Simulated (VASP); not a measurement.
The system is ZnSiP2.

```
Zn P Si
1.0
    -2.73940    2.73940    5.33261
     2.73940   -2.73940    5.33261
     2.73940    2.73940   -5.33261
Zn P Si
2 4 2
Direct
  0.75000 0.25000 0.50000
  0.00000 0.00000 0.00000
  0.14230 0.62500 0.01730
  0.60770 0.12500 0.98270
  0.87500 0.85770 0.48270
  0.37500 0.39230 0.51730
  0.25000 0.75000 0.50000
  0.50000 0.50000 0.00000
```

Base run:

```yaml
Program: VASP 6.6.1
Functional: LDA
Potentials_or_basis: VASP PAW LDA potentials, release 64 (Zn, P, Si)
Cutoff: 500 eV
k_mesh: 7 × 7 × 7
Occupations: fermi-dirac, width 0.05 eV
Spin: no spin polarisation
```

Its results: band gap on the k mesh 1.30 eV; pressure -7.1 GPa; largest force 0.068 eV/Å.

Problem. The run is repeated on the same cell with these changes: functional from LDA to r2SCAN; potentials or basis from VASP PAW LDA potentials, release 64 (Zn, P, Si) to VASP PAW PBE potentials, release 64 (Zn, P, Si); cutoff from 500 eV to 550 eV. What comes out?

Solution. Band gap on the k mesh 1.68 eV; pressure -4.9 GPa; largest force 0.125 eV/Å.

Caveats: the cell stands under tension; an odd mesh through Γ misses points on the zone boundary, where band edges can lie; the PAW data sets were made with another functional, which shifts forces and pressure a little (at least some runs).

Wall-clock times with 8 atoms in the input: LDA single point, 3.3 min on one MPI rank of Intel Xeon Platinum 8259CL (Skylake/Cascade Lake); r2SCAN single point, 12 min on one MPI rank of AMD EPYC 9R45 (Zen 5). Launch command: `mpirun -np 1 vasp_std > vasp.out`. This isn't a like-for-like benchmark. The hosts were shared with other jobs, which can slow a run.
